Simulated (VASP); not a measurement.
Set up this calculation in VASP 6.6.1, as the native input.

```yaml
Task: single point
Functional: PBEsol
Potentials_or_basis: VASP PAW PBE potentials, release 64 (Zn, S, W_sv)
Cutoff: 400 eV
k_mesh: 6 × 6 × 1
Occupations: methfessel-paxton, width 0.1 eV
Spin: no spin polarisation
Dipole_correction: yes
Further_INCAR_settings: ALGO = Normal; EDIFF = 1e-06; NBANDS = 127; NELMDL = -8
```

The structure of Zn4WS2 (an interface model) lies in POSCAR:

```
Zn4WS2
1.0
    0.0000000287      5.4487657270      0.0000000000
   -4.7187695532     -2.7243828387      0.0000000000
    0.0000000000      0.0000000000     25.1402216718
Zn S W
12 6 3
Direct
    0.1666666667      0.3333333333      0.2784382768
    0.1666666667      0.8333333333      0.2784382768
    0.6666666667      0.3333333333      0.2784382768
    0.6666666667      0.8333333333      0.2784382768
    0.3332816823      0.6664132052      0.3720101720
    0.3333333333      0.1666666667      0.3717634474
    0.8335867948      0.6668684771      0.3720101720
    0.8331315229      0.1667183177      0.3720101720
    0.1667474242      0.3333552755      0.4652233406
    0.1666447245      0.8333921487      0.4652233406
    0.6666078513      0.3332525758      0.4652233406
    0.6666666667      0.8333333333      0.4672789482
    0.3333333333      0.1666666667      0.5975073579
    0.0000000000      0.5000000000      0.5974963716
    0.6666666667      0.8333333333      0.5974181972
    0.3333333333      0.1666666667      0.7223180646
    0.0000000000      0.5000000000      0.7223129126
    0.6666666667      0.8333333333      0.7223022987
    0.6666605201      0.5000237015      0.6599997853
    0.3333631814      0.8333394799      0.6599997853
   -0.0000237015      0.1666368186      0.6599997853
```

The input as run:

INCAR

```
PREC     = Accurate       # precision mode
ENCUT    = 400            # plane-wave cutoff, eV
EDIFF    = 1E-6           # SCF threshold, eV
ISMEAR   = 1              # smearing method
SIGMA    = 0.1            # smearing width, eV
LREAL    = False          # projectors in reciprocal space
LASPH    = True           # aspherical terms in the spheres
NELM     = 120            # most SCF steps
ALGO     = Normal         # electronic algorithm
ISIF     = 2              # what is computed and relaxed
LWAVE    = False          # write WAVECAR
LCHARG   = False          # write CHGCAR
LDIPOL   = True         
IDIPOL   = 3            
DIPOL    = 0.5 0.5 0.495
GGA      = PS             # functional
NBANDS   = 127            # bands
GGA_COMPAT= False        
NELMDL   = -8
```

KPOINTS

```
Automatic mesh
0
Gamma
  6 6 1
```

Potentials or basis: VASP PAW PBE potentials, release 64 (Zn, S, W_sv).

The run is started by

```bash
$ cat potpaw_PBE.64/Zn/POTCAR potpaw_PBE.64/S/POTCAR potpaw_PBE.64/W_sv/POTCAR > POTCAR
$ mpirun -np 1 vasp_std > vasp.out
```

It gave:

```yaml
Largest_force: 0.035 eV/Å
Band_gap_on_the_k_mesh: zero (bands 111 and 112 overlap by 1.27 eV)
```

Caveat: the PAW data sets were made with another functional, which shifts forces and pressure a little; spin-orbit coupling is left out, which moves the levels of the heavy elements.

Run time: 26 min on 1 thread of Intel(R) Xeon(R) Platinum 8259CL CPU @ 2.50GHz (Skylake/Cascade Lake), with other jobs on the host, peak memory 0.67 GiB.
